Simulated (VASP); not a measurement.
# SiNi (Pmmn) in VASP: further runs

SiNi is run at these levels: LDA, revPBE; tasks: single point.

All numbers are computed with VASP 6.6.1; they aren't measurements. Logs are shortened: lines on timing, memory, paths and dates and some standing lists are left out, and cuts for length are marked.

**1. The cell of the first run**

It takes space group Pmmn (No. 59, orthorhombic). Conventional cell: a = 2.981 Å, b = 3.323 Å, c = 4.739 Å, α = 90.00°, β = 90.00°, γ = 90.00°. Ni (site symmetry mm2) has 6 Si at 2.37 to 2.40 Å and 6 Ni at 2.69 to 2.98 Å within 3.1 Å. Within 3.1 Å of Si (site symmetry mm2) lie 6 Ni at 2.37 to 2.40 Å and 6 Si at 2.68 to 2.98 Å.

**2. Single point, LDA, collinear spin, ferromagnetic start**

File INCAR:

```
SYSTEM = SiNi
  PREC = Accurate
  ENCUT = 690
  EDIFF = 1E-6
  ISMEAR = -1
  SIGMA = 0.05
  LREAL = .FALSE.
  LASPH = .TRUE.
  NELM = 200
  ALGO = Normal
  ISIF = 2
  LWAVE = .FALSE.
  LCHARG = .FALSE.
  ISPIN = 2
  MAGMOM = 1 1 0 0
  LORBIT = 11
  LMAXMIX = 4
  GGA = CA
  NBANDS = 34
  GGA_COMPAT = .FALSE.
```

File KPOINTS:

```
Automatic mesh
0
G
  9 8 6
  0 0 0
```

File POSCAR:

```
SiNi
1.0
    2.9814957675      0.0000000000      0.0000000000
    0.0000000000      3.3234926684      0.0000000000
    0.0000000000      0.0000000000      4.7389991708
Ni Si
2 2
Direct
    0.5000000000      0.5000000000      0.3424955900
    0.0000000000      0.0000000000      0.6575044100
    0.5000000000      0.5000000000      0.8431431600
    0.0000000000      0.0000000000      0.1568568400
```

Potentials or basis: VASP PAW LDA potentials, release 64 (Ni_sv_GW, Si).

Run with:

```bash
cat potpaw_LDA.64/Ni_sv_GW/POTCAR potpaw_LDA.64/Si/POTCAR > POTCAR
mpirun -np 1 vasp_std > vasp.out
```

OUTCAR:

```text
SYSTEM = SiNi
   PREC = Accurate
   ENCUT = 690
   EDIFF = 1E-6
   ISMEAR = -1
   LREAL = .FALSE.
   LASPH = .TRUE.
   NELM = 200
   ISIF = 2
   ISPIN = 2
   LORBIT = 11
   GGA = CA

 ion  position               nearest neighbor table
   1  0.500  0.500  0.342-   3 2.37   3 2.37   4 2.40   4 2.40   4 2.40   4 2.40
   2  0.000  0.000  0.658-   4 2.37   4 2.37   3 2.40   3 2.40   3 2.40   3 2.40
   3  0.500  0.500  0.843-   1 2.37   1 2.37   2 2.40   2 2.40   2 2.40   2 2.40   4 2.68   4 2.68
                             4 2.68   4 2.68
   4  0.000  0.000  0.157-   2 2.37   2 2.37   1 2.40   1 2.40   1 2.40   1 2.40   3 2.68   3 2.68
                             3 2.68   3 2.68

  LATTYP: Found a simple orthorhombic cell.
 ALAT       =     2.9814957675
 B/A-ratio  =     1.1147064855
 C/A-ratio  =     1.5894703667

  Lattice vectors:

 A1 = (   2.9814957675,   0.0000000000,   0.0000000000)
 A2 = (   0.0000000000,   3.3234926684,   0.0000000000)
 A3 = (   0.0000000000,   0.0000000000,   4.7389991708)

Analysis of symmetry for initial positions (statically):
=====================================================================
 Subroutine PRICEL returns:
 Original cell was already a primitive cell.

 Routine SETGRP: Setting up the symmetry group for a
 simple orthorhombic supercell.

 Subroutine GETGRP returns: Found  8 space group operations
 (whereof  4 operations were pure point group operations)
 out of a pool of  8 trial point group operations.

The static configuration has the point symmetry C_2v.
 The point group associated with its full space group is D_2h.

Analysis of symmetry for dynamics (positions and initial velocities):
=====================================================================
 Subroutine PRICEL returns:
 Original cell was already a primitive cell.

 Routine SETGRP: Setting up the symmetry group for a
 simple orthorhombic supercell.

 Subroutine GETGRP returns: Found  8 space group operations
 (whereof  4 operations were pure point group operations)
 out of a pool of  8 trial point group operations.

The dynamic configuration has the point symmetry C_2v.
 The point group associated with its full space group is D_2h.

Analysis of structural, dynamic, and magnetic symmetry:
=====================================================================
 Subroutine PRICEL returns:
 Original cell was already a primitive cell.

 Routine SETGRP: Setting up the symmetry group for a
 simple orthorhombic supercell.

 Subroutine GETGRP returns: Found  8 space group operations
 (whereof  4 operations were pure point group operations)
 out of a pool of  8 trial point group operations.

The overall configuration has the point symmetry C_2v.
 The point group associated with its full space group is D_2h.

 Subroutine INISYM returns: Found  8 space group operations
 (whereof  4 operations are pure point group operations),
 and found     1 'primitive' translations

----------------------------------------------------------------------------------------

                                     Primitive cell

  volume of cell :      46.9586

  direct lattice vectors                    reciprocal lattice vectors
     2.981495767  0.000000000  0.000000000     0.335402120  0.000000000  0.000000000
     0.000000000  3.323492668  0.000000000     0.000000000  0.300888282  0.000000000
     0.000000000  0.000000000  4.738999171     0.000000000  0.000000000  0.211015019

  length of vectors
     2.981495767  3.323492668  4.738999171     0.335402120  0.300888282  0.211015019

  position of ions in fractional coordinates (direct lattice)
     0.500000000  0.500000000  0.342495590
     0.000000000  0.000000000  0.657504410
     0.500000000  0.500000000  0.843143160
     0.000000000  0.000000000  0.156856840

  ion indices of the primitive-cell ions
   primitive index   ion index
                 1           1
                 2           2
                 3           3
                 4           4

----------------------------------------------------------------------------------------

 KPOINTS: Automatic mesh

Automatic generation of k-mesh.
 Grid dimensions read from file:
 generate k-points for:    9    8    6

 Generating k-lattice:

  Cartesian coordinates                     Fractional coordinates (reciprocal lattice)
     0.037266902  0.000000000  0.000000000     0.111111111  0.000000000  0.000000000
     0.000000000  0.037611035  0.000000000     0.000000000  0.125000000  0.000000000
     0.000000000  0.000000000  0.035169170     0.000000000  0.000000000  0.166666667

  Length of vectors
     0.037266902  0.037611035  0.035169170

  Shift w.r.t. Gamma in fractional coordinates (k-lattice)
     0.000000000  0.000000000  0.000000000

 Subroutine IBZKPT returns following result:
 ===========================================

 Found    100 irreducible k-points:

 Following reciprocal coordinates:
            Coordinates               Weight
  0.000000  0.000000  0.000000      1.000000
  0.111111  0.000000  0.000000      2.000000
  0.222222  0.000000  0.000000      2.000000
  0.333333  0.000000  0.000000      2.000000
  0.444444  0.000000  0.000000      2.000000
  0.000000  0.125000  0.000000      2.000000
[... 16 lines left out ...]
  0.222222  0.500000  0.000000      2.000000
  0.333333  0.500000  0.000000      2.000000
 [... further k-points ...]
   k-points           NKPTS =    100   k-points in BZ     NKDIM =    100   number of bands    NBANDS=     34
   number of dos      NEDOS =    301   number of ions     NIONS =      4
   total plane-waves  NPLWV =  32928
   dimension x,y,z NGX =    28 NGY =   28 NGZ =   42
   dimension x,y,z NGXF=    56 NGYF=   56 NGZF=   84
   ions per type =               2   2
   NGX,Y,Z   is equivalent  to a cutoff of  15.61, 14.01, 14.73 a.u.
   NGXF,Y,Z  is equivalent  to a cutoff of  31.23, 28.01, 29.47 a.u.
 SYSTEM =  SiNi
   PREC   = accura    normal or accurate (medium, high low for compatibility)
   ISTART =      0    job   : 0-new  1-cont  2-samecut
   ICHARG =      2    charge: 1-file 2-atom 10-const
   ISPIN  =      2    spin polarized calculation?
   LNONCOLLINEAR =      F non collinear calculations
   LSORBIT =      F    spin-orbit coupling
   LASPH  =      T    aspherical Exc in radial PAW
   ENCUT  =  690.0 eV  50.71 Ry    7.12 a.u.   6.39  7.12 10.15*2*pi/ulx,y,z
   NELM   =    200;   NELMIN=  2; NELMDL= -5     # of ELM steps
   EDIFF  = 0.1E-05   stopping-criterion for ELM
   LREAL  =      F    real-space projection
   EDIFFG = 0.1E-04   stopping-criterion for IOM
   NSW    =      0    number of steps for IOM
   IBRION =     -1    ionic relax: 0-MD 1-quasi-New 2-CG
   NFREE  =      0    steps in history (QN), initial steepest desc. (CG)
   ISIF   =      2    stress and relaxation
   ISYM   =      2    0-nonsym 1-usesym 2-fastsym
   POTIM  = 0.5000    time-step for ionic-motion
   TEBEG  =    0.0;   TEEND  =   0.0 temperature during run
   PSTRESS=    0.0 pullay stress
   NELECT =      44.0000    total number of electrons
   NUPDOWN=      -1.0000    fix difference up-down
   EMIN   =  10.00;   EMAX   =-10.00  energy-range for DOS
   EFERMI =   0.00;   METHOD = LEGACY
   ISMEAR =    -1;   SIGMA  =   0.05  broadening in eV -4-tet -1-fermi 0-gaus
   EFERMI_NEDOS =   21; number of points for ismear=-14 and -15
   IALGO  =     38    algorithm
   IMIX   =      4    mixing-type and parameters
     AMIX     =   0.40;   BMIX     =  1.00
     AMIX_MAG =   1.60;   BMIX_MAG =  1.00
  volume/ion in A,a.u.               =      11.74        79.22
  Fermi-wavevector in a.u.,A,eV,Ry     =   1.601968  3.027281 34.916657  2.566302
  Thomas-Fermi vector in A             =   2.698863
   LORBIT       =     11    0 simple, 1 ext, 2 COOP (PROOUT), +10 PAW based schemes
   GGA     = CA    functional components
   LHFCALC =     F    Hartree Fock is set to
   AEXX    =    0.0000 exact exchange contribution
   IVDW    =     0    specifies the selected vdW correction
   LEPSILON=     F    determine dielectric tensor
   LRPA    =     F    only Hartree local field effects (RPA)
 spin polarized calculation
  energy-cutoff  :      690.00
  volume of cell :       46.96
 maximum number of plane-waves:      1954
 NGX is ok and might be reduce to    28

 number of electron      44.0000010 magnetization      -0.0000572

 number of electron      44.0000010 magnetization       0.0001446

 Free energy of the ion-electron system (eV)
  ---------------------------------------------------
  ext. energy  EPLUGINS =         0.00000000
  ---------------------------------------------------
  free energy    TOTEN  =       -28.96255983 eV

  energy without entropy =      -28.95377314  energy(sigma->0) =      -28.95816648

 E-fermi :  10.2645     XC(G=0): -12.9388

 val. band max:       10.2237774593   @ k =   0.4444   0.3750   0.5000
 cond. band min:      10.2864650244   @ k =   0.3333   0.3750   0.0000
 fundamental gap:      0.0626875650
 Fermi energy:        10.2645445609

 spin component 1

 k-point     1 :       0.0000    0.0000    0.0000
  band No.  band energies     occupation
      1     -92.5631      1.00000
      2     -92.5542      1.00000
      3     -53.6936      1.00000
      4     -53.6682      1.00000
      5     -53.5782      1.00000
      6     -53.5443      1.00000
[... 877 lines left out ...]
     33      27.0303      0.00000
     34      27.2442      0.00000

 [... further k-points ...]

 spin component 2

 k-point     1 :       0.0000    0.0000    0.0000
  band No.  band energies     occupation
      1     -92.5631      1.00000
      2     -92.5541      1.00000
      3     -53.6936      1.00000
      4     -53.6682      1.00000
      5     -53.5782      1.00000
      6     -53.5442      1.00000
[... 877 lines left out ...]
     33      26.9348      0.00000
     34      27.5705      0.00000

 [... further k-points ...]
[... 5 lines left out ...]
  --------------------------------------------------------------------------------------
  -------------------------------------------------------------------------------------
  Total       -2.9519313     -3.3035190     -4.4608929      0.0000000      0.0000000      0.0000000
  in kB     -100.7166500   -112.7124361   -152.2007620      0.0000000      0.0000000      0.0000000
  external PRESSURE =    -121.8766160 kB  Pullay stress =       0.0000000 kB

 VOLUME and BASIS-vectors are now :
 -----------------------------------------------------------------------------
  energy-cutoff  :      690.00
  volume of cell :       46.96
      direct lattice vectors                 reciprocal lattice vectors
     2.981495767  0.000000000  0.000000000     0.335402120  0.000000000  0.000000000
     0.000000000  3.323492668  0.000000000     0.000000000  0.300888282  0.000000000
     0.000000000  0.000000000  4.738999171     0.000000000  0.000000000  0.211015019

 POSITION                                       TOTAL-FORCE (eV/Angst)
 -----------------------------------------------------------------------------------
      1.49075      1.66175      1.62309         0.000000      0.000000     -0.094371
      0.00000      0.00000      3.11591         0.000000      0.000000      0.094371
      1.49075      1.66175      3.99565         0.000000      0.000000     -0.294759
      0.00000      0.00000      0.74334         0.000000      0.000000      0.294759
 -----------------------------------------------------------------------------------
    total drift:                                0.000000      0.000000      0.000000

  FREE ENERGIE OF THE ION-ELECTRON SYSTEM (eV)
  ---------------------------------------------------
  free  energy   TOTEN  =       -28.9625598299 eV

  energy  without entropy=      -28.9537731352  energy(sigma->0) =      -28.95816648

 total charge

# of ion       s       p       d       f       tot
--------------------------------------------------
    1        2.223   6.340   7.907   0.003  16.473
    2        2.223   6.340   7.907   0.003  16.473
    3        0.756   0.850   0.000   0.000   1.606
    4        0.756   0.850   0.000   0.000   1.606
--------------------------------------------------
tot          5.957  14.380  15.815   0.007  36.158

 magnetization (x)

# of ion       s       p       d       f       tot
--------------------------------------------------
    1        0.000   0.000   0.000   0.000   0.000
    2        0.000   0.000   0.000   0.000   0.000
    3       -0.000  -0.000   0.000   0.000  -0.000
    4       -0.000  -0.000   0.000   0.000  -0.000
--------------------------------------------------
tot          0.000  -0.000   0.000   0.000   0.000
```

It took 8.7 min on 1 thread of AMD EPYC 7R32 (Zen 2), shared host; peak memory 0.41 GiB.

What came out:

- Free energy: -28.9626 eV
- Pressure: -12.2 GPa
- Largest force: 0.295 eV/Å
- Band gap on the k mesh: zero (filled and empty bands overlap)
- Net moment: 0.00 μB per cell
- Valence electrons inside the program's atomic spheres: Ni 16.47; Si 1.61

Forces in eV/Å, atoms in the order of the input:
```
Ni   0.000  0.000 -0.094
Ni   0.000  0.000  0.094
Si   0.000  0.000 -0.295
Si   0.000  0.000  0.295
```

Levels at points of the mesh, in eV from the Fermi level:
Spin up:
| k point | band 20 | band 21 | band 22 | band 23 | band 24 | band 25 |
| --- | --- | --- | --- | --- | --- | --- |
| (0.00, 0.00, 0.00) | -1.98 | -1.94 | -1.31 | 1.19 | 2.56 | 4.97 |
| (0.00, 0.50, 0.00) | -2.18 | -2.11 | -2.11 | 1.07 | 1.07 | 4.81 |
| (0.00, 0.00, 0.50) | -2.03 | 1.06 | 1.58 | 1.89 | 2.33 | 2.79 |
| (0.00, 0.50, 0.50) | -1.98 | -1.97 | -1.97 | 5.09 | 5.09 | 5.21 |
Spin down:
```csv
k point,band 18,band 19,band 20,band 21,band 22,band 23,band 24,band 25,band 26,band 27
"(0.00, 0.00, 0.00)",-2.61,-2.25,-1.98,-1.94,-1.31,1.19,2.56,4.97,5.47,6.94
"(0.00, 0.50, 0.00)",-2.67,-2.18,-2.18,-2.11,-2.11,1.07,1.07,4.81,4.81,7.71
"(0.00, 0.00, 0.50)",-2.69,-2.60,-2.03,1.06,1.58,1.89,2.33,2.79,3.49,4.37
"(0.00, 0.50, 0.50)",-2.46,-1.98,-1.98,-1.97,-1.97,5.09,5.09,5.21,5.21,6.99
```

Caveat: the stress differs along the axes, from -15 to -10 GPa; the moments typed at the start vanished in this run.

**3. Single point, revPBE, collinear spin, ferromagnetic start**

This run uses another cell than the first one, of 11.88 Å³/atom.

File INCAR:

```
SYSTEM = SiNi
PREC     = Accurate       ! precision mode
ENCUT    = 690            ! plane-wave cutoff, eV
EDIFF    = 1E-6           ! SCF threshold, eV
ISMEAR   = -1             ! smearing method
SIGMA    = 0.05           ! smearing width, eV
LREAL    = .FALSE.        ! projectors in reciprocal space
LASPH    = .TRUE.         ! aspherical terms in the spheres
NELM     = 200            ! most SCF steps
ALGO     = Normal         ! electronic algorithm
ISIF     = 2              ! what is computed and relaxed
LWAVE    = .FALSE.        ! write WAVECAR
LCHARG   = .FALSE.        ! write CHGCAR
ISPIN    = 2              ! spin polarisation
MAGMOM   = 1 1 0 0        ! initial moments
LORBIT   = 11             ! projections on sites
LMAXMIX  = 4              ! l up to which the mixer works
GGA      = RE             ! functional
NBANDS   = 34             ! bands
GGA_COMPAT= .FALSE.
```

File KPOINTS:

```
regular mesh
0
G
  9 8 6
  0 0 0
```

File POSCAR:

```
SiNi
1.0
    3.0132082432      0.0000000000      0.0000000000
    0.0000000000      3.3350386597      0.0000000000
    0.0000000000      0.0000000000      4.7284370557
Ni Si
2 2
Direct
    0.5000000000      0.5000000000      0.3419683178
    0.0000000000      0.0000000000      0.6580316822
    0.5000000000      0.5000000000      0.8431693965
    0.0000000000      0.0000000000      0.1568306035
```

Potentials or basis: VASP PAW PBE potentials, release 64 (Ni_sv_GW, Si).

Run with:

```bash
cat potpaw_PBE.64/Ni_sv_GW/POTCAR potpaw_PBE.64/Si/POTCAR > POTCAR
mpirun -np 1 vasp_std > vasp.out
```

Run time: 6.7 min. Hardware: 1 thread of Intel Xeon Platinum 8488C (Sapphire Rapids), shared host; peak memory 0.49 GiB.

It converged, with:

```
Free energy                                           : -24.1312 eV
Pressure                                              : -1.2 GPa
Largest force                                         : 0.007 eV/Å
Band gap on the k mesh                                : zero (filled and empty bands overlap)
Net moment                                            : 0.00 μB per cell
Valence electrons inside the program's atomic spheres : Ni 16.44; Si 1.59
```

Forces on the atoms (eV/Å):
```
Ni   0.000  0.000 -0.001
Ni   0.000  0.000  0.001
Si   0.000  0.000  0.007
Si   0.000  0.000 -0.007
```

Stress tensor (GPa, compression positive):
```
-1.19  0.00  0.00
 0.00 -1.19  0.00
 0.00  0.00 -1.10
```

Levels at points of the mesh, in eV from the Fermi level:
Spin up:
| k point | band 20 | band 21 | band 22 | band 23 | band 24 | band 25 |
| --- | --- | --- | --- | --- | --- | --- |
| (0.00, 0.00, 0.00) | -1.91 | -1.90 | -1.29 | 1.02 | 2.59 | 5.00 |
| (0.00, 0.50, 0.00) | -2.15 | -2.06 | -2.06 | 1.13 | 1.13 | 4.66 |
| (0.00, 0.00, 0.50) | -1.95 | 1.07 | 1.61 | 2.07 | 2.32 | 2.66 |
| (0.00, 0.50, 0.50) | -1.92 | -1.92 | -1.92 | 5.07 | 5.07 | 5.19 |
Spin down:
```tsv
k point	band 19	band 20	band 21	band 22	band 23	band 24	band 25	band 26
(0.00, 0.00, 0.00)	-2.21	-1.91	-1.90	-1.29	1.02	2.59	5.00	5.26
(0.00, 0.50, 0.00)	-2.15	-2.15	-2.06	-2.06	1.13	1.13	4.66	4.66
(0.00, 0.00, 0.50)	-2.55	-1.95	1.07	1.61	2.07	2.32	2.66	3.51
(0.00, 0.50, 0.50)	-1.92	-1.92	-1.92	-1.92	5.07	5.07	5.19	5.19
```

Caveat: the moments typed at the start vanished in this run; the PAW data sets were made with another functional, which shifts forces and pressure a little.

The gap in the log of VASP goes by the Fermi energy; the results here count the filled bands.